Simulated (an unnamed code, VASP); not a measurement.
# MnPt2 in VASP and in the unnamed code

File INCAR:

```
  PREC = Accurate
  ENCUT = 680
  EDIFF = 1E-6
  ISMEAR = -1
  SIGMA = 0.05
  LREAL = F
  LASPH = T
  NELM = 200
  ALGO = Normal
  ISIF = 2
  LWAVE = F
  LCHARG = T
  ISPIN = 2
  MAGMOM = 0 0 3
  LORBIT = 11
  NUPDOWN = 3.0
  LMAXMIX = 4
  GGA = PE
  LELF = T
  LVHAR = T
  NBANDS = 36
  GGA_COMPAT = F
```

The input KPOINTS:

```
regular mesh
0
Gamma
  9 9 4
```

File POSCAR:

```
MnPt2
1.0
    2.8584044518      0.0000000000      0.0000000000
   -1.4292022259      2.4754508696      0.0000000000
    0.0000000000      0.0000000000      6.5325040000
Pt Mn
2 1
Direct
    0.6666666667      0.3333333333      0.3162060000
    0.3333333333      0.6666666667      0.6837940000
    0.0000000000      0.0000000000      0.0000000000
```

Contents of input.yaml:

```yaml
crystal:
  lattice:
    - [2.8584044518, 0.0, 0.0]
    - [-1.4292022259, 2.4754508696, 0.0]
    - [0.0, 0.0, 6.532504]
  atoms:
    - { symbol: Pt, position: [0.6666666667, 0.3333333333, 0.316206] }
    - { symbol: Pt, position: [0.3333333333, 0.6666666667, 0.683794] }
    - { symbol: Mn, position: [0.0, 0.0, 0.0], spin: 3.0 }
hamiltonian:
  xc: pbe
  pseudopotentials: { kind: paw }
magnetization:
  spin_polarized: true
  initial_magnetization: 3.0
  spin_locking: { lock_magnetization: hard }
kpoints:
  mp_grid: { grid: [9, 9, 4] }
scf:
  occupations: { method: fermi_dirac, width: 0.05 }
  lower_state_search: "off"
output:
  forces: true
  stress: true
  eigenvalues: true
  write_density: true
  write_potential: true
  elf: true
  volumetric_format: npy
```

Alike in both runs: task single point; functional PBE; k mesh 9 × 9 × 4; occupations fermi-dirac, width 0.05 eV; collinear spin; fixed moment 3 μB.

|  | VASP | unnamed code |
| --- | --- | --- |
| version | VASP 6.6.1 | unnamed code |
| potentials or method | VASP PAW PBE potentials, release 64 (Pt_sv_GW, Mn_sv) | unnamed-code PAW |
| plane-wave cutoff (eV) | 680 | 420 |
| valence electrons in the cell | 51 | 51 |

|  | VASP | unnamed code | unnamed code less VASP |
| --- | --- | --- | --- |
| pressure (GPa) | -6.9 | -6.4 | +0.50 |
| traceless stress, the component that is largest in VASP (GPa) | 2.55 | 2.64 | +0.090 |
| rms of the force components (eV/Å) | 0.033 | 0.025 | -0.0075 |
| net moment per atom (μB) | 1.00 | 1.00 | 0.000 |
| size of the moment on the site where the two differ most (μB) | 2.96 | 3.07 | +0.111 |

Site moments also hang on the region over which each program counts them. Atom by atom the forces differ by 0.008 eV/Å (rms over components).

Spin-orbit coupling is off throughout.

Cost of the runs:

- unnamed code: 8.1 s of wall time on 2 threads of an Arm Neoverse V1, started by `dft run input.yaml --threads 2 --pin off --max-ram 5632MiB --backend cpu --events-out ev --progress --plain --runs-dir out`.

Each run was timed once on a host shared with other jobs, which can slow it. A run may also have computed things that aren't shown. The unnamed code was a development build.
